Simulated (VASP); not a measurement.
Here is a VASP 6.6.1 calculation.

File INCAR:

```
SYSTEM = BN
PREC = Accurate
ENCUT = 600
EDIFF = 1E-8
ISMEAR = 0
SIGMA = 0.01
LREAL = .FALSE.
LASPH = .TRUE.
NELM = 120
ALGO = Normal
ISIF = 2
LWAVE = .FALSE.
LCHARG = .FALSE.
GGA = PE
NBANDS = 16
IBRION = 8
NSW = 1
GGA_COMPAT = .FALSE.
```

Contents of KPOINTS:

```
Automatic mesh
0
G
  6 6 2
  0 0 0
```

File POSCAR:

```
BN
1.0
    2.5040000000      0.0000000000      0.0000000000
   -1.2520000000      2.1685276111      0.0000000000
    0.0000000000      0.0000000000      6.6610000000
B N
2 2
Direct
    0.3333333333      0.6666666667      0.2500000000
    0.6666666667      0.3333333333      0.7500000000
    0.6666666667      0.3333333333      0.2500000000
    0.3333333333      0.6666666667      0.7500000000
```

Potentials or basis: VASP PAW PBE potentials, release 64 (B, N).

Run with:

```console
$ cat potpaw_PBE.64/B/POTCAR potpaw_PBE.64/N/POTCAR > POTCAR
$ mpirun -np 1 vasp_std > vasp.out
```

(1) Predict the highest phonon frequency at Γ, LO-TO splitting left out.

Answers

(1) 1358 cm⁻¹.

Caveat: the k points lie up to 0.48 Å⁻¹ apart; the cell stands under pressure or tension, which shifts response properties.

Run time: the PBE phonon run behind this took 2.3 min on one MPI rank of Intel Xeon 8481C. The host was shared with other jobs.
